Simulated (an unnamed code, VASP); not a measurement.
# SnGe2 in VASP and in the unnamed code

POSCAR

```
SnGe2
1.0
    4.2267946078      0.0000000000      0.0000000000
   -2.1133973039      3.6605115069      0.0000000000
    0.0000000000      0.0000000000     10.4694346866
Ge Sn
4 2
Direct
    0.3333333333      0.6666666667      0.6880136213
    0.0000000000      0.0000000000      0.3817931888
    0.0000000000      0.0000000000      0.6182068112
    0.6666666667      0.3333333333      0.3119863787
    0.6666666667      0.3333333333      0.0593106549
    0.3333333333      0.6666666667      0.9406893451
```

INCAR.step1

```
SYSTEM = SnGe2
ALGO = Normal
EDIFF = 1E-4
ENCUT = 520
GGA = PE
ISMEAR = -1
LASPH = .True.
LCHARG = .False.
LREAL = .False.
LWAVE = .True.
NBANDS = 51
NELM = 60
PREC = Accurate
SIGMA = 0.02
```

The input INCAR.step2:

```
SYSTEM = SnGe2
ALGO = Normal
EDIFF = 1E-7
ENCUT = 520
ISIF = 2
ISMEAR = -1
ISTART = 1
LASPH = .True.
LCHARG = .False.
LMIXTAU = .True.
LREAL = .False.
LWAVE = .False.
METAGGA = R2SCAN
NBANDS = 51
NELM = 60
PREC = Accurate
SIGMA = 0.02
```

File KPOINTS:

```
k-points
0
Gamma
  12 12 4
  0 0 0
```

Input for the unnamed code:

```yaml
crystal:
  lattice:
    - [4.2267946078, 0.0, 0.0]
    - [-2.1133973039, 3.6605115069, 0.0]
    - [0.0, 0.0, 10.4694346866]
  atoms:
    - { symbol: Ge, position: [0.3333333333, 0.6666666667, 0.6880136213] }
    - { symbol: Ge, position: [0.0, 0.0, 0.3817931888] }
    - { symbol: Sn, position: [0.6666666667, 0.3333333333, 0.0593106549] }
    - { symbol: Ge, position: [0.0, 0.0, 0.6182068112] }
    - { symbol: Ge, position: [0.6666666667, 0.3333333333, 0.3119863787] }
    - { symbol: Sn, position: [0.3333333333, 0.6666666667, 0.9406893451] }
kpoints:
  mp_grid: { grid: [12, 12, 4] }
  band_path:
    path:
      - [0.0, 0.0, 0.0]
      - [0.5, 0.0, 0.0]
      - [0.3333333333, 0.3333333333, 0.0]
      - [0.0, 0.0, 0.5]
      - [0.5, 0.0, 0.5]
      - [0.3333333333, 0.3333333333, 0.5]
      - [0.1, 0.0, 0.5]
    npoints: 1
hamiltonian:
  xc: r2scan
scf:
  occupations: { method: fermi_dirac, width: 0.02 }
  n_extra_bands: 5
output:
  forces: true
  stress: true
  eigenvalues: true
```

Alike in both runs: task single point; functional r2SCAN; k mesh 12 × 12 × 4; occupations fermi-dirac, width 0.02 eV; no spin polarisation.

|  | VASP | unnamed code |
| --- | --- | --- |
| version | VASP 6.6.1 | unnamed code |
| potentials or method | VASP PAW PBE potentials, release 64 (Ge_d, Sn_d) | plane waves, PAW |
| plane-wave cutoff (eV) | 520 | 500 |
| valence electrons in the cell | 84 | 84 |

```tsv
	VASP	unnamed code	unnamed code less VASP
pressure (GPa)	-0.1	-0.1	+0.01
rms of the force components (eV/Å)	0.027	0.031	+0.0031
```

VASP's potentials were made for PBE, not for r2SCAN. With one functional, cell and mesh, what is left measures potentials, basis and numerics.

Cost of the runs:

- unnamed code: 22 s of wall time on 4 threads of an Arm Neoverse V1, started by `dft run input.yaml --threads 4 --pin off --max-ram 6451MiB --backend cpu --events-out ev --progress --plain --runs-dir out`.

Each time is that of a single run on a shared host, so it is rough. A run may also have computed things that aren't shown. The unnamed code was a development build.
